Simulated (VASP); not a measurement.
CO2, 6 atoms in the cell. Symmetry: P4_2/mnm, No. 136, tetragonal system. The conventional cell has a = 4.538 Å, b = 4.538 Å, c = 4.850 Å, α = 90.00°, β = 90.00°, γ = 90.00°. Within 1.6 Å of C (site symmetry mmm) lie 2 O at 1.17 Å. O (site symmetry m2m) has 1 C at 1.17 Å within 1.6 Å. 

```yaml
Program: VASP 6.6.1
Task: single point
Functional: PBE
Dispersion: D3(BJ)
Potentials_or_basis: VASP PAW PBE potentials, release 64 (C, O)
Cutoff: 520 eV
k_mesh: 6 × 6 × 6
Occupations: gaussian, width 0.02 eV
Spin: no spin polarisation
Dipole_correction: no
Further_INCAR_settings: ALGO = Normal; EDIFF = 1e-06; NBANDS = 25
```

Potentials or basis: VASP PAW PBE potentials, release 64 (C, O).

The run is started by

```bash
$ cat potpaw_PBE.64/C/POTCAR potpaw_PBE.64/O/POTCAR > POTCAR
$ mpirun -np 1 vasp_std > vasp.out
```

Hardware: 1 thread of Intel Xeon 8259CL (shared host).

Estimate the wall time of this run.

Wall time 110 s on 1 thread of Intel Xeon 8259CL (shared host), peak memory 0.25 GiB. Counts: scf iterations 13, k points 40.
